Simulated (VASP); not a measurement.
# SiGe in VASP: a series of runs, part 2 of 2

VASP 6.6.1. The steps go on from the part before.

## (4) Single point, PBE+D3(BJ)

Contents of INCAR:

```
ALGO = Normal
DIPOL = 0.5 0.5 0.414
EDIFF = 1E-6
ENCUT = 410
GGA = PE
GGA_COMPAT = F
IDIPOL = 3
ISIF = 2
ISMEAR = 0
IVDW = 12
LASPH = T
LCHARG = F
LDIPOL = T
LREAL = F
LWAVE = F
NBANDS = 26
NELM = 120
NELMDL = -8
PREC = Accurate
SIGMA = 0.1
```

Contents of KPOINTS:

```
k-points
0
Gamma
  9 9 1
```

Contents of POSCAR:

```
SiGe
1.0
    3.9205605378      0.0000000000      0.0000000000
   -1.9602802689      3.3953050228      0.0000000000
    0.0000000000      0.0000000000     18.6764415326
Si Ge
2 2
Direct
    0.3333333333      0.6666666667      0.2724405909
    0.0000000000      1.0000000000      0.5877158940
    0.6666666667      0.3333333333      0.2409452567
    0.3333333333      0.6666666667      0.5562205599
```

Potentials or basis: VASP PAW PBE potentials, release 64 (Si, Ge_d).

Launch:

```bash
> cat potpaw_PBE.64/Si/POTCAR potpaw_PBE.64/Ge_d/POTCAR > POTCAR
> mpirun -np 1 vasp_std > vasp.out
```

OUTCAR:

```text
EDIFF = 1E-6
   ENCUT = 410
   GGA = PE
   ISIF = 2
   ISMEAR = 0
   IVDW = 12
   LASPH = T
   LREAL = F
   NELM = 120
   NELMDL = -8
   PREC = Accurate
 IVDW          = 12

 ion  position               nearest neighbor table
   1  0.333  0.667  0.272-   3 2.34   3 2.34   3 2.34
   2  0.000  0.000  0.588-   4 2.34   4 2.34   4 2.34
   3  0.667  0.333  0.241-   1 2.34   1 2.34   1 2.34
   4  0.333  0.667  0.556-   2 2.34   2 2.34   2 2.34

  LATTYP: Found a hexagonal cell.
 ALAT       =     3.9205605378
 C/A-ratio  =     4.7637171656

  Lattice vectors:

 A1 = (   3.9205605378,   0.0000000000,   0.0000000000)
 A2 = (  -1.9602802689,   3.3953050228,   0.0000000000)
 A3 = (   0.0000000000,   0.0000000000,  18.6764415326)

Analysis of symmetry for initial positions (statically):
=====================================================================
 Subroutine PRICEL returns:
 Original cell was already a primitive cell.

 Routine SETGRP: Setting up the symmetry group for a
 hexagonal supercell.

 Subroutine GETGRP returns: Found  6 space group operations
 (whereof  6 operations were pure point group operations)
 out of a pool of 24 trial point group operations.

The static configuration has the point symmetry C_3v.

Analysis of symmetry for dynamics (positions and initial velocities):
=====================================================================
 Subroutine PRICEL returns:
 Original cell was already a primitive cell.

 Routine SETGRP: Setting up the symmetry group for a
 hexagonal supercell.

 Subroutine GETGRP returns: Found  6 space group operations
 (whereof  6 operations were pure point group operations)
 out of a pool of 24 trial point group operations.

The dynamic configuration has the point symmetry C_3v.

 Subroutine INISYM returns: Found  6 space group operations
 (whereof  6 operations are pure point group operations),
 and found     1 'primitive' translations

----------------------------------------------------------------------------------------

                                     Primitive cell

  volume of cell :     248.6114

  direct lattice vectors                    reciprocal lattice vectors
     3.920560538  0.000000000  0.000000000     0.255065568  0.147262174  0.000000000
    -1.960280269  3.395305023  0.000000000     0.000000000  0.294524349  0.000000000
     0.000000000  0.000000000 18.676441533     0.000000000  0.000000000  0.053543390

  length of vectors
     3.920560538  3.920560538 18.676441533     0.294524349  0.294524349  0.053543390

  position of ions in fractional coordinates (direct lattice)
     0.333333333  0.666666667  0.272440591
     0.000000000  0.000000000  0.587715894
     0.666666667  0.333333333  0.240945257
     0.333333333  0.666666667  0.556220560

  ion indices of the primitive-cell ions
   primitive index   ion index
                 1           1
                 2           2
                 3           3
                 4           4

----------------------------------------------------------------------------------------

 KPOINTS: k-points
[... 31 lines left out ...]
  0.222222  0.111111  0.000000     12.000000
  0.333333  0.111111  0.000000     12.000000
  0.444444  0.111111  0.000000      6.000000
  0.222222  0.222222  0.000000      6.000000
  0.333333  0.222222  0.000000     12.000000
  0.333333  0.333333  0.000000      2.000000
   k-points           NKPTS =     12   k-points in BZ     NKDIM =     12   number of bands    NBANDS=     26
   number of dos      NEDOS =    301   number of ions     NIONS =      4
   total plane-waves  NPLWV =  98784
   dimension x,y,z NGX =    28 NGY =   28 NGZ =  126
   dimension x,y,z NGXF=    56 NGYF=   56 NGZF=  252
   ions per type =               2   2
   NGX,Y,Z   is equivalent  to a cutoff of  11.87, 11.87, 11.22 a.u.
   NGXF,Y,Z  is equivalent  to a cutoff of  23.75, 23.75, 22.43 a.u.
 SYSTEM =  unknown system
   PREC   = accura    normal or accurate (medium, high low for compatibility)
   ISTART =      0    job   : 0-new  1-cont  2-samecut
   ICHARG =      2    charge: 1-file 2-atom 10-const
   ISPIN  =      1    spin polarized calculation?
   LNONCOLLINEAR =      F non collinear calculations
   LSORBIT =      F    spin-orbit coupling
   LASPH  =      T    aspherical Exc in radial PAW
   ENCUT  =  410.0 eV  30.13 Ry    5.49 a.u.   6.47  6.47 30.83*2*pi/ulx,y,z
   NELM   =    120;   NELMIN=  2; NELMDL= -8     # of ELM steps
   EDIFF  = 0.1E-05   stopping-criterion for ELM
   LREAL  =      F    real-space projection
   EDIFFG = 0.1E-04   stopping-criterion for IOM
   NSW    =      0    number of steps for IOM
   IBRION =     -1    ionic relax: 0-MD 1-quasi-New 2-CG
   NFREE  =      0    steps in history (QN), initial steepest desc. (CG)
   ISIF   =      2    stress and relaxation
   ISYM   =      2    0-nonsym 1-usesym 2-fastsym
   POTIM  = 0.5000    time-step for ionic-motion
   TEBEG  =    0.0;   TEEND  =   0.0 temperature during run
   PSTRESS=    0.0 pullay stress
   NELECT =      36.0000    total number of electrons
   NUPDOWN=      -1.0000    fix difference up-down
   EMIN   =  10.00;   EMAX   =-10.00  energy-range for DOS
   EFERMI =   0.00;   METHOD = LEGACY
   ISMEAR =     0;   SIGMA  =   0.10  broadening in eV -4-tet -1-fermi 0-gaus
   EFERMI_NEDOS =   21; number of points for ismear=-14 and -15
   IALGO  =     38    algorithm
   IMIX   =      4    mixing-type and parameters
     AMIX     =   0.40;   BMIX     =  1.00
     AMIX_MAG =   1.60;   BMIX_MAG =  1.00
  volume/ion in A,a.u.               =      62.15       419.43
  Fermi-wavevector in a.u.,A,eV,Ry     =   0.859677  1.624554 10.055311  0.739045
  Thomas-Fermi vector in A             =   1.977068
   LORBIT       =      0    0 simple, 1 ext, 2 COOP (PROOUT), +10 PAW based schemes
   GGA     = PE    functional components
   LHFCALC =     F    Hartree Fock is set to
   AEXX    =    0.0000 exact exchange contribution
   IVDW    =    12    specifies the selected vdW correction
   LEPSILON=     F    determine dielectric tensor
   LRPA    =     F    only Hartree local field effects (RPA)
 non-spin polarized calculation
 Gauss-broadening in eV      SIGMA  =   0.10
  energy-cutoff  :      410.00
  volume of cell :      248.61
 maximum number of plane-waves:      4741
 NGX is ok and might be reduce to    28
   NGX = 13   NGY = 13   NGZ = 61

 dipolmoment           0.000000      0.000000     -0.005052 electrons x Angstroem

 number of electron      35.9999993 magnetization

 dipolmoment           0.000000      0.000000      0.007922 electrons x Angstroem

 Free energy of the ion-electron system (eV)
  ---------------------------------------------------
  ext. energy  EPLUGINS =         0.00000000
  ---------------------------------------------------
  free energy    TOTEN  =       -17.53769037 eV

  energy without entropy =      -17.53393897  energy(sigma->0) =      -17.53581467

 E-fermi :  -1.1468     XC(G=0):  -4.4852

 val. band max:       -1.1536797957   @ k =   0.3333   0.3333   0.0000
 cond. band min:      -1.1396385197   @ k =   0.3333   0.3333   0.0000
 fundamental gap:      0.0140412761
 Fermi energy:        -1.1467875702

 k-point     1 :       0.0000    0.0000    0.0000
  band No.  band energies     occupation
      1     -25.5459      2.00000
      2     -25.5437      2.00000
      3     -25.5139      2.00000
      4     -25.5139      2.00000
      5     -25.5115      2.00000
      6     -25.5115      2.00000
[... 337 lines left out ...]
     25       5.3336      0.00000
     26       5.3610      0.00000

------------------------ aborting loop because EDIFF is reached ----------------------------------------

 vacuum level on the upper side and lower side of the slab       (xc-potential included)        -0.115        -0.189

 Edisp (eV)   -0.76264

 E8    (eV) :    -0.3371

  FORCE on cell =-STRESS in cart. coord.  units (eV):
  Direction    XX          YY          ZZ          XY          YZ          ZX
  --------------------------------------------------------------------------------------
  -------------------------------------------------------------------------------------
  Total      -0.21004    -0.21004    -0.51004     0.00000     0.00000     0.00000
  in kB      -1.35358    -1.35358    -3.28698     0.00000     0.00000     0.00000
  external pressure =       -2.00 kB  Pullay stress =        0.00 kB

 VOLUME and BASIS-vectors are now :
 -----------------------------------------------------------------------------
  energy-cutoff  :      410.00
  volume of cell :      248.61
      direct lattice vectors                 reciprocal lattice vectors
     3.920560538  0.000000000  0.000000000     0.255065568  0.147262174  0.000000000
    -1.960280269  3.395305023  0.000000000     0.000000000  0.294524349  0.000000000
     0.000000000  0.000000000 18.676441533     0.000000000  0.000000000  0.053543390

 POSITION                                       TOTAL-FORCE (eV/Angst)
 -----------------------------------------------------------------------------------
     -0.00000      2.26354      5.08822         0.000000      0.000000      0.038578
      0.00000      0.00000     10.97644         0.000000      0.000000     -0.025826
      1.96028      1.13177      4.50000        -0.000000     -0.000000      0.027291
     -0.00000      2.26354     10.38822        -0.000000      0.000000     -0.040043
 -----------------------------------------------------------------------------------
    total drift:                               -0.000001      0.000000      0.000720

  FREE ENERGIE OF THE ION-ELECTRON SYSTEM (eV)
  ---------------------------------------------------
  free  energy   TOTEN  =       -18.3003336675 eV

  energy  without entropy=      -18.2965822685  energy(sigma->0) =      -18.29845797

 vacuum level on the upper side and lower side of the slab         3.305         3.220
```

stdout:

```text
POSCAR found type information on POSCAR SiGe
 POSCAR found :  2 types and       4 ions
 scaLAPACK will be used
 LDA part: xc-table for (Slater+PW92), standard interpolation
 POSCAR, INCAR and KPOINTS ok, starting setup
 FFT: planning ... GRIDC
 FFT: planning ... GRID_SOFT
 FFT: planning ... GRID
 WAVECAR not read
 entering main loop
```

Run time: 78 s. Hardware: 1 thread of Intel Xeon Platinum 8488C (Sapphire Rapids), shared host; peak memory 0.32 GiB.

What came out:

| Quantity | Value |
| --- | --- |
| Free energy | -18.3003 eV |
| Largest force | 0.040 eV/Å |
| Band gap on the k mesh | 0.01 eV |
| Dispersion energy per atom | -0.191 eV |

Forces in eV/Å, atoms in the order of the input:
```
Si   0.000  0.000  0.039
Si   0.000  0.000 -0.026
Ge   0.000  0.000  0.027
Ge   0.000  0.000 -0.040
```

Levels at points of the mesh, in eV from the valence-band top:
| k point | band 15 | band 16 | band 17 | band 18 | band 19 | band 20 | band 21 | band 22 |
| --- | --- | --- | --- | --- | --- | --- | --- | --- |
| (0.00, 0.00, 0.00) | -0.79 | -0.79 | -0.79 | -0.79 | 1.28 | 1.29 | 2.13 | 2.92 |

## (5) The runs side by side

```tsv
cell	gap on the mesh (eV)	largest force (eV/Å)
as given, atomic positions A	0.02	0.31
as given, atomic positions B	0.02	0.15
as given, atomic positions C	0.01	0.04
```

Alike in all rows: task single point; level PBE+D3(BJ); potentials or basis VASP PAW PBE potentials, release 64 (Si, Ge_d); no spin polarisation; k mesh 9 × 9 × 1; cutoff (eV) 410; smearing gaussian 0.1 eV.

Total energies depend on the potentials used, so only differences within one code and one set of settings carry meaning.
